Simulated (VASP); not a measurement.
Here is a VASP 6.6.1 calculation.

File INCAR:

```
ALGO     = Normal         # electronic algorithm
EDIFF    = 1E-7           # SCF threshold, eV
ENCUT    = 520            # plane-wave cutoff, eV
GGA      = PE             # functional
ISIF     = 2              # what is computed and relaxed
ISMEAR   = 0              # smearing method
ISPIN    = 2              # spin polarisation
LASPH    = T              # aspherical terms in the spheres
LCHARG   = F              # write CHGCAR
LDAU     = T              # DFT+U
LDAUJ    = 0 0          
LDAUL    = 3 -1           # shell
LDAUPRINT= 1            
LDAUTYPE = 2            
LDAUU    = 4 0            # U, eV
LMAXMIX  = 6              # l up to which the mixer works
LORBIT   = 11             # projections on sites
LREAL    = F              # projectors in reciprocal space
LWAVE    = F              # write WAVECAR
MAGMOM   = 7.53 0         # initial moments
NBANDS   = 22             # bands
NELM     = 150            # most SCF steps
PREC     = Accurate       # precision mode
SIGMA    = 0.05           # smearing width, eV
```

File KPOINTS:

```
k-points
0
Gamma
  8 8 8
```

File POSCAR:

```
CmP
1.0
    3.9966604399      0.0000000000      0.0000000000
   -1.9983302200      3.4612094712      0.0000000000
    0.0000000000      0.0000000000      3.6296172969
Cm P
1 1
Direct
    0.0000000000      0.0000000000      0.0000000000
    0.6666666667      0.3333333333      0.5000000000
```

Potentials or basis: VASP PAW PBE potentials, release 64 (Cm, P).

Run with:

```bash
$ cat potpaw_PBE.64/Cm/POTCAR potpaw_PBE.64/P/POTCAR > POTCAR
$ mpirun -np 1 vasp_std > vasp.out
```

(1) Estimate the pressure.

(2) What does it give for the band gap on the k mesh?

(3) What does it give for the net moment?

Answers

(1) -0.1 GPa.

(2) zero (filled and empty bands overlap).

(3) 7.03 μB per cell.

Caveat: the magnetic or orbital state may not be the lowest; spin-orbit coupling is left out, which moves the levels of the heavy elements; the U is typed as a test and isn't derived for this compound.

The PBE+U single point behind this (2 atoms in its input) needed 66 s of wall time on one MPI rank of Intel Xeon 6975P-C (Granite Rapids). The host was shared with other jobs, which can slow a run.
